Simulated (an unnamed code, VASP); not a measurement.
Two plane-wave programs on EuS

The input POSCAR:

```
EuS
1.0
    0.0000000000      3.0176952843      3.0176952843
    3.0176952843      0.0000000000      3.0176952843
    3.0176952843      3.0176952843      0.0000000000
Eu S
1 1
Direct
    0.0000000000      0.0000000000      0.0000000000
    0.5000000000      0.5000000000      0.5000000000
```

Contents of INCAR.step1:

```
SYSTEM = EuS
PREC = Accurate
ENCUT = 520
EDIFF = 1E-5
ISMEAR = -1
SIGMA = 0.05
LREAL = .False.
LASPH = .True.
NELM = 200
ALGO = Normal
ISIF = 2
LWAVE = .True.
ISPIN = 2
MAGMOM = 7 0
LORBIT = 11
LMAXMIX = 6
GGA = PE
NBANDS = 22
GGA_COMPAT = .False.
```

INCAR.step2

```
SYSTEM = EuS
PREC = Accurate
ENCUT = 520
EDIFF = 1E-6
ISMEAR = -1
SIGMA = 0.05
LREAL = .False.
LASPH = .True.
NELM = 200
ALGO = Normal
ISIF = 2
LWAVE = .False.
LCHARG = .True.
ISPIN = 2
MAGMOM = 7 0
LORBIT = 11
LMAXMIX = 6
GGA = PE
LHFCALC = .True.
AEXX = 1.0
ALDAC = 0.0
AGGAC = 0.0
PRECFOCK = Normal
LELF = .True.
LVHAR = .True.
ISTART = 1
NBANDS = 22
GGA_COMPAT = .False.
```

Contents of KPOINTS:

```
regular mesh
0
Gamma
  4 4 4
  0 0 0
```

Contents of input.yaml:

```yaml
crystal:
  lattice:
    - [0.0, 3.0176952843, 3.0176952843]
    - [3.0176952843, 0.0, 3.0176952843]
    - [3.0176952843, 3.0176952843, 0.0]
  atoms:
    - { symbol: Eu, position: [0.0, 0.0, 0.0], spin: 7.0 }
    - { symbol: S, position: [0.5, 0.5, 0.5] }
hamiltonian:
  xc: hf
  pseudopotentials: { kind: paw }
magnetization:
  spin_polarized: true
kpoints:
  mp_grid: { grid: [4, 4, 4] }
scf:
  occupations: { method: fermi_dirac, width: 0.05 }
output:
  forces: true
  stress: true
  eigenvalues: true
```

Alike in both runs: task single point; functional HF; k mesh 4 × 4 × 4; occupations fermi-dirac, width 0.05 eV; collinear spin.

|  | VASP | unnamed code |
| --- | --- | --- |
| version | VASP 6.6.1 | unnamed code |
| potentials or method | VASP PAW PBE potentials, release 64 (Eu, S) | unnamed-code PAW |
| plane-wave cutoff (eV) | 520 | 420 |
| valence electrons in the cell | 23 | 23 |

The unnamed code gave:

- gap on the k mesh at the Fermi level (eV): 8.68
- least direct gap on the mesh (eV): 9.45
- pressure (GPa): 6.3
- net moment per atom (μB): 3.50
- size of the moment on the site where the two differ most (μB): 6.99

Q: Which values does VASP return?

A: gap on the k mesh at the Fermi level (eV): 7.83; least direct gap on the mesh (eV): 9.45; pressure (GPa): 5.9; net moment per atom (μB): 3.50; size of the moment on the site where the two differ most (μB): 6.81.

VASP's potentials were made for PBE, not for HF. Site moments also hang on the region over which each program counts them.

The k mesh is coarse, so the values compare programs but aren't converged. Spin-orbit coupling is off throughout. Noted on the unnamed code's run: the magnetic or orbital state may not be the lowest.

Cost of the runs:

- unnamed code: 26 s of wall time on 2 threads of an Arm Neoverse V2, started by `dft run input.yaml --threads 2 --pin off --max-ram 5632MiB --backend cpu --events-out ev --progress --plain --runs-dir out`.

Each run was timed once on a host shared with other jobs, which can slow it. A run may also have computed things that aren't shown. The unnamed code was a development build. These times show the scale of the cost.
